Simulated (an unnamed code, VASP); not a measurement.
One calculation of SiC, two programs

```xyz
4
Lattice="3.0760 0.0000 0.0000 -1.5380 2.6639 0.0000 0.0000 0.0000 5.0477" Properties=species:S:1:pos:R:3 pbc="T T T"
Si    0.0000    1.7759    0.0232
Si    1.5380    0.8880    2.5470
C     0.0000    1.7759    1.9202
C     1.5380    0.8880    4.4440
```

Alike in both runs: task electric field gradients; functional PBEsol; k mesh 12 × 12 × 6; no spin polarisation.

|  | VASP | unnamed code |
| --- | --- | --- |
| version | VASP 6.6.1 | unnamed code |
| potentials or method | VASP PAW PBE potentials, release 64 (Si, C) | scalar-relativistic, plane waves, PAW |
| plane-wave cutoff (eV) | 520 | 420 |
| occupations | gaussian, width 0.01 eV | fixed |
| valence electrons in the cell | 16 | 16 |

|  | VASP | unnamed code | unnamed code less VASP |
| --- | --- | --- | --- |
| gap on the k mesh at the Fermi level (eV) | 2.11 | 2.12 | +0.010 |
| least direct gap on the mesh (eV) | 3.85 | 3.86 | +0.007 |
| pressure (GPa) | 0.4 | 0.0 | -0.36 |
| size of Vzz on the site where it differs most (V/Å²) | 3.1 | 3.0 | -0.17 |

VASP's potentials were made for PBE, not for PBEsol.

Cost of the runs:

|  | VASP | unnamed code |
| --- | --- | --- |
| wall time | not given | 10 s |
| run on | 1 core | 1 thread |
| processor | Intel Xeon 8259CL | Arm Neoverse V2 |
| launch command | `mpirun -np 1 vasp_std > vasp.out` | `dft run input.yaml --threads 1 --pin off --max-ram 2560MiB --backend cpu --events-out ev --progress --plain --runs-dir out` |

Each run was timed once on a shared host, so it is rough. A run may also have computed things that aren't shown. The unnamed code was a development build.
